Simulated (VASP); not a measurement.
# Mn (Cmcm) in VASP: single point with PBE

Aim: the single point of Mn with PBE.

Everything below comes from runs of VASP 6.6.1. Logs are shortened: lines on timing, memory, paths and dates and some standing lists are left out, and cuts for length are marked.

**1. The cell of the first run**

Symmetry: Cmcm, No. 63, orthorhombic system. The conventional cell has a = 2.484 Å, b = 4.302 Å, c = 4.026 Å, α = 90.00°, β = 90.00°, γ = 90.00°. Within 3.2 Å of Mn (site symmetry m2m) lie 12 Mn at 2.43 to 2.56 Å.

**2. Single point, PBE**

File INCAR:

```
SYSTEM = Mn
  PREC = Accurate
  ENCUT = 520
  EDIFF = 1E-6
  ISMEAR = 0
  SIGMA = 0.05
  LREAL = .False.
  LASPH = .True.
  NELM = 80
  ALGO = Fast
  ISIF = 2
  LWAVE = .False.
  LCHARG = .False.
  GGA = PE
  NBANDS = 20
```

File KPOINTS:

```
regular mesh
0
Gamma
  15 15 8
  0 0 0
```

File POSCAR:

```
Mn
1.0
    2.4836457705      0.0000000000      0.0000000000
   -1.2418228852      2.1509003313      0.0000000000
    0.0000000000      0.0000000000      4.0261950000
Mn
2
Direct
    0.7015357892      0.4030715684      0.7500000000
    0.3333333300      0.6666666700      0.2500000000
```

Potentials or basis: VASP PAW PBE potentials, release 64 (Mn_pv).

On the command line:

```console
$ cat potpaw_PBE.64/Mn_pv/POTCAR > POTCAR
$ mpirun -np 1 vasp_std > vasp.out
```

OUTCAR:

```text
SYSTEM = Mn
   PREC = Accurate
   ENCUT = 520
   EDIFF = 1E-6
   ISMEAR = 0
   LREAL = .False.
   LASPH = .True.
   NELM = 80
   ISIF = 2
   GGA = PE

 ion  position               nearest neighbor table
   1  0.702  0.403  0.750-   2 2.43   2 2.43   2 2.43   2 2.43   2 2.56   2 2.56
   2  0.333  0.667  0.250-   1 2.43   1 2.43   1 2.43   1 2.43   1 2.56   1 2.56

  LATTYP: Found a hexagonal cell.
 ALAT       =     2.4836457705
 C/A-ratio  =     1.6210826229

  Lattice vectors:

 A1 = (   2.4836457705,   0.0000000000,   0.0000000000)
 A2 = (  -1.2418228852,   2.1509003313,   0.0000000000)
 A3 = (   0.0000000000,   0.0000000000,   4.0261950000)

Analysis of symmetry for initial positions (statically):
=====================================================================
 Subroutine PRICEL returns:
 Original cell was already a primitive cell.

 Routine SETGRP: Setting up the symmetry group for a
 hexagonal supercell.

 Subroutine GETGRP returns: Found  8 space group operations
 (whereof  2 operations were pure point group operations)
 out of a pool of 24 trial point group operations.

The static configuration has the point symmetry C_1h.
 The point group associated with its full space group is D_2h.

Analysis of symmetry for dynamics (positions and initial velocities):
=====================================================================
 Subroutine PRICEL returns:
 Original cell was already a primitive cell.

 Routine SETGRP: Setting up the symmetry group for a
 hexagonal supercell.

 Subroutine GETGRP returns: Found  8 space group operations
 (whereof  2 operations were pure point group operations)
 out of a pool of 24 trial point group operations.

The dynamic configuration has the point symmetry C_1h.
 The point group associated with its full space group is D_2h.

 Subroutine INISYM returns: Found  8 space group operations
 (whereof  2 operations are pure point group operations),
 and found     1 'primitive' translations

----------------------------------------------------------------------------------------

                                     Primitive cell

  volume of cell :      21.5082

  direct lattice vectors                    reciprocal lattice vectors
     2.483645770  0.000000000  0.000000000     0.402633907  0.232460795  0.000000000
    -1.241822885  2.150900331  0.000000000     0.000000000  0.464921589  0.000000000
     0.000000000  0.000000000  4.026195000     0.000000000  0.000000000  0.248373464

  length of vectors
     2.483645770  2.483645771  4.026195000     0.464921589  0.464921589  0.248373464

  position of ions in fractional coordinates (direct lattice)
     0.701535789  0.403071568  0.750000000
     0.333333330  0.666666670  0.250000000

  ion indices of the primitive-cell ions
   primitive index   ion index
                 1           1
                 2           2

----------------------------------------------------------------------------------------

 KPOINTS: regular mesh

Automatic generation of k-mesh.
 Grid dimensions read from file:
 generate k-points for:   15   15    8

 Generating k-lattice:

  Cartesian coordinates                     Fractional coordinates (reciprocal lattice)
     0.026842260  0.015497386  0.000000000     0.066666667  0.000000000  0.000000000
     0.000000000  0.030994773  0.000000000     0.000000000  0.066666667  0.000000000
     0.000000000  0.000000000  0.031046683     0.000000000  0.000000000  0.125000000

  Length of vectors
     0.030994773  0.030994773  0.031046683

  Shift w.r.t. Gamma in fractional coordinates (k-lattice)
     0.000000000  0.000000000  0.000000000

 Subroutine IBZKPT returns following result:
 ===========================================

 Found    320 irreducible k-points:

 Following reciprocal coordinates:
            Coordinates               Weight
  0.000000  0.000000  0.000000      1.000000
  0.066667  0.000000  0.000000      4.000000
  0.000000  0.066667  0.000000      2.000000
  0.133333  0.000000  0.000000      4.000000
  0.000000  0.133333  0.000000      2.000000
  0.200000  0.000000  0.000000      4.000000
[... 16 lines left out ...]
 -0.266667  0.200000  0.000000      4.000000
  0.266667  0.066667  0.000000      4.000000
 [... further k-points ...]
   k-points           NKPTS =    320   k-points in BZ     NKDIM =    320   number of bands    NBANDS=     20
   number of dos      NEDOS =    301   number of ions     NIONS =      2
   total plane-waves  NPLWV =   9720
   dimension x,y,z NGX =    18 NGY =   18 NGZ =   30
   dimension x,y,z NGXF=    36 NGYF=   36 NGZF=   60
   ions per type =               2
   NGX,Y,Z   is equivalent  to a cutoff of  12.05, 12.05, 12.39 a.u.
   NGXF,Y,Z  is equivalent  to a cutoff of  24.10, 24.10, 24.77 a.u.
 SYSTEM =  Mn
   PREC   = accura    normal or accurate (medium, high low for compatibility)
   ISTART =      0    job   : 0-new  1-cont  2-samecut
   ICHARG =      2    charge: 1-file 2-atom 10-const
   ISPIN  =      1    spin polarized calculation?
   LNONCOLLINEAR =      F non collinear calculations
   LSORBIT =      F    spin-orbit coupling
   LASPH  =      T    aspherical Exc in radial PAW
   ENCUT  =  520.0 eV  38.22 Ry    6.18 a.u.   4.62  4.62  7.49*2*pi/ulx,y,z
   NELM   =     80;   NELMIN=  2; NELMDL= -5     # of ELM steps
   EDIFF  = 0.1E-05   stopping-criterion for ELM
   LREAL  =      F    real-space projection
   EDIFFG = 0.1E-04   stopping-criterion for IOM
   NSW    =      0    number of steps for IOM
   IBRION =     -1    ionic relax: 0-MD 1-quasi-New 2-CG
   NFREE  =      0    steps in history (QN), initial steepest desc. (CG)
   ISIF   =      2    stress and relaxation
   ISYM   =      2    0-nonsym 1-usesym 2-fastsym
   POTIM  = 0.5000    time-step for ionic-motion
   TEBEG  =    0.0;   TEEND  =   0.0 temperature during run
   PSTRESS=    0.0 pullay stress
   NELECT =      26.0000    total number of electrons
   NUPDOWN=      -1.0000    fix difference up-down
   EMIN   =  10.00;   EMAX   =-10.00  energy-range for DOS
   EFERMI =   0.00;   METHOD = LEGACY
   ISMEAR =     0;   SIGMA  =   0.05  broadening in eV -4-tet -1-fermi 0-gaus
   EFERMI_NEDOS =   21; number of points for ismear=-14 and -15
   IALGO  =     68    algorithm
   IMIX   =      4    mixing-type and parameters
     AMIX     =   0.40;   BMIX     =  1.00
     AMIX_MAG =   1.60;   BMIX_MAG =  1.00
  volume/ion in A,a.u.               =      10.75        72.57
  Fermi-wavevector in a.u.,A,eV,Ry     =   1.743938  3.295565 41.379665  3.041320
  Thomas-Fermi vector in A             =   2.815914
   LORBIT       =      0    0 simple, 1 ext, 2 COOP (PROOUT), +10 PAW based schemes
   GGA     = PE    functional components
   LHFCALC =     F    Hartree Fock is set to
   AEXX    =    0.0000 exact exchange contribution
   IVDW    =     0    specifies the selected vdW correction
   LEPSILON=     F    determine dielectric tensor
   LRPA    =     F    only Hartree local field effects (RPA)
 non-spin polarized calculation
 RMM-DIIS sequential band-by-band and
 Gauss-broadening in eV      SIGMA  =   0.05
  energy-cutoff  :      520.00
  volume of cell :       21.51
 maximum number of plane-waves:       590
   NGX =  9   NGY =  9   NGZ = 15

 number of electron      26.0000023 magnetization

 Free energy of the ion-electron system (eV)
  ---------------------------------------------------
  ext. energy  EPLUGINS =         0.00000000
  ---------------------------------------------------
  free energy    TOTEN  =       -17.86682428 eV

  energy without entropy =      -17.86297792  energy(sigma->0) =      -17.86490110

 E-fermi :  10.3826     XC(G=0): -14.0129

 val. band max:       10.3769075355   @ k =   0.2667   0.2000   0.5000
 cond. band min:      10.3872237185   @ k =   0.2000   0.0000   0.1250
 fundamental gap:      0.0103161830
 Fermi energy:        10.3825783923

 k-point     1 :       0.0000    0.0000    0.0000
  band No.  band energies     occupation
      1     -37.9197      2.00000
      2     -37.2497      2.00000
      3     -37.2362      2.00000
      4     -37.1800      2.00000
      5     -37.1337      2.00000
      6     -37.1053      2.00000
[... 12 lines left out ...]
     19      19.6210      0.00000
     20      31.0601      0.00000

 k-point     2 :       0.0667    0.0000    0.0000
  band No.  band energies     occupation
      1     -37.9080      2.00000
      2     -37.2719      2.00000
      3     -37.2467      2.00000
      4     -37.1891      2.00000
      5     -37.1385      2.00000
      6     -37.1248      2.00000
[... 12 lines left out ...]
     19      19.6209      0.00000
     20      30.6970      0.00000

 k-point     3 :       0.0000    0.0667    0.0000
  band No.  band energies     occupation
      1     -37.9102      2.00000
      2     -37.2624      2.00000
      3     -37.2567      2.00000
      4     -37.2035      2.00000
      5     -37.1362      2.00000
      6     -37.1098      2.00000
[... 12 lines left out ...]
     19      19.6191      0.00000
     20      30.9159      0.00000

 k-point     4 :       0.1333    0.0000    0.0000
  band No.  band energies     occupation
      1     -37.8739      2.00000
      2     -37.3388      2.00000
      3     -37.2718      2.00000
      4     -37.2343      2.00000
      5     -37.1603      2.00000
      6     -37.1531      2.00000
[... 12 lines left out ...]
     19      19.6286      0.00000
     20      29.2006      0.00000

 k-point     5 :       0.0000    0.1333    0.0000
  band No.  band energies     occupation
      1     -37.8828      2.00000
      2     -37.3366      2.00000
      3     -37.2763      2.00000
      4     -37.2690      2.00000
      5     -37.1438      2.00000
      6     -37.1225      2.00000
[... 12 lines left out ...]
     19      19.6185      0.00000
     20      29.5125      0.00000
[... 353 lines left out ...]
      6     -37.1894      2.00000
[... 12 lines left out ...]
     19      19.7063      0.00000
     20      25.5860      0.00000

 k-point    22 :      -0.0667    0.2667    0.0000
  band No.  band energies     occupation
      1     -37.8079      2.00000
      2     -37.5101      2.00000
      3     -37.4355      2.00000
      4     -37.3192      2.00000
      5     -37.1691      2.00000
      6     -37.1657      2.00000
[... 12 lines left out ...]
     19      19.6691      0.00000
     20      25.6785      0.00000

 k-point    23 :      -0.2667    0.2000    0.0000
  band No.  band energies     occupation
      1     -37.7745      2.00000
      2     -37.4972      2.00000
      3     -37.4010      2.00000
      4     -37.3190      2.00000
      5     -37.2156      2.00000
      6     -37.2040      2.00000
[... 12 lines left out ...]
     19      19.7208      0.00000
     20      25.5599      0.00000

 k-point    24 :       0.2667    0.0667    0.0000
  band No.  band energies     occupation
      1     -37.7170      2.00000
      2     -37.6107      2.00000
      3     -37.5226      2.00000
      4     -37.3548      2.00000
      5     -37.2285      2.00000
      6     -37.2240      2.00000
[... 12 lines left out ...]
     19      19.7053      0.00000
     20      23.2647      0.00000

 [... further k-points ...]
[... 5 lines left out ...]
  --------------------------------------------------------------------------------------
  -------------------------------------------------------------------------------------
  Total        0.4417074     -0.5584224     -0.2761504     -0.0000000      0.0000000      0.0000000
  in kB       32.9033790    -41.5976352    -20.5708120     -0.0000000      0.0000000      0.0000000
  external PRESSURE =      -9.7550227 kB  Pullay stress =       0.0000000 kB

 VOLUME and BASIS-vectors are now :
 -----------------------------------------------------------------------------
  energy-cutoff  :      520.00
  volume of cell :       21.51
      direct lattice vectors                 reciprocal lattice vectors
     2.483645770  0.000000000  0.000000000     0.402633907  0.232460795  0.000000000
    -1.241822885  2.150900331  0.000000000     0.000000000  0.464921589  0.000000000
     0.000000000  0.000000000  4.026195000     0.000000000  0.000000000  0.248373464

 POSITION                                       TOTAL-FORCE (eV/Angst)
 -----------------------------------------------------------------------------------
      1.24182      0.86697      3.01965        -0.000000     -0.288819      0.000000
     -0.00000      1.43393      1.00655         0.000000      0.288819      0.000000
 -----------------------------------------------------------------------------------
    total drift:                               -0.000004      0.000077     -0.000000

  FREE ENERGIE OF THE ION-ELECTRON SYSTEM (eV)
  ---------------------------------------------------
  free  energy   TOTEN  =       -17.8668242827 eV

  energy  without entropy=      -17.8629779202  energy(sigma->0) =      -17.86490110
```

Wall time 2 min (1 thread of AMD EPYC 7R13, shared host); peak memory 0.18 GiB.

Results:

- Free energy: -17.8668 eV
- Pressure: -1.0 GPa
- Largest force: 0.289 eV/Å
- Band gap on the k mesh: zero (band 13 reaches 11.73 eV, above the bottom of band 14 at 9.41 eV)

Forces in eV/Å, atoms in the order of the input:
```
Mn   0.000 -0.289  0.000
Mn   0.000  0.289  0.000
```

Caveat: the run has no spin polarisation. Spin polarisation is off, so any magnetic state and its effect on volume and gap are missing.
